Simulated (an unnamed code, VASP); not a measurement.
Two plane-wave programs on BAs

Contents of INCAR:

```
SYSTEM = BAs
PREC = Accurate ; ENCUT = 500
EDIFF = 1E-6 ; ISMEAR = 0
SIGMA = 0.01 ; LREAL = .False.
LASPH = .True. ; NELM = 120
ALGO = Normal ; ISIF = 2
LWAVE = .False. ; LCHARG = .False.
GGA = PE ; NBANDS = 11
GGA_COMPAT = .False.
```

The input KPOINTS:

```
regular mesh
0
Gamma
  5 5 5
  0 0 0
```

File POSCAR:

```
BAs
1.0
    0.0000000000      2.3885000000      2.3885000000
    2.3885000000      0.0000000000      2.3885000000
    2.3885000000      2.3885000000      0.0000000000
B As
1 1
Direct
   -0.0217732636     -0.0046088286     -0.0160974941
    0.2254932061      0.2472843490      0.2361912845
```

Input for the unnamed code:

```yaml
crystal:
  lattice:
    - [0.0, 2.3885, 2.3885]
    - [2.3885, 0.0, 2.3885]
    - [2.3885, 2.3885, 0.0]
  atoms:
    - { symbol: B, position: [-0.021773263560549115, -0.004608828590019412, -0.01609749406199452] }
    - { symbol: As, position: [0.22549320606997353, 0.24728434896845175, 0.23619128451235957] }
basis:
  ecutwfc: 557.833418042754
kpoints:
  mp_grid:
    grid: [5, 5, 5]
hamiltonian:
  xc: pbe
scf:
  occupations:
    method: fixed
output:
  forces: true
```

Alike in both runs: task single point; functional PBE; k mesh 5 × 5 × 5; no spin polarisation.

|  | VASP | unnamed code |
| --- | --- | --- |
| version | VASP 6.6.1 | unnamed code |
| potentials or method | VASP PAW PBE potentials, release 64 (B, As), cutoff 500 eV | plane waves, PAW |
| occupations | gaussian, width 0.01 eV | fixed |
| valence electrons in the cell | 8 | 18 |

```tsv
	VASP	unnamed code	unnamed code less VASP
rms of the force components (eV/Å)	0.101	0.099	-0.0013
```

Atom by atom the forces differ by 0.001 eV/Å (rms over components). VASP's potentials hold 8 valence electrons a cell and the unnamed code's 18, so a difference there can come from the potentials and not from the codes.

The k mesh is coarse, so the values compare programs but aren't converged.
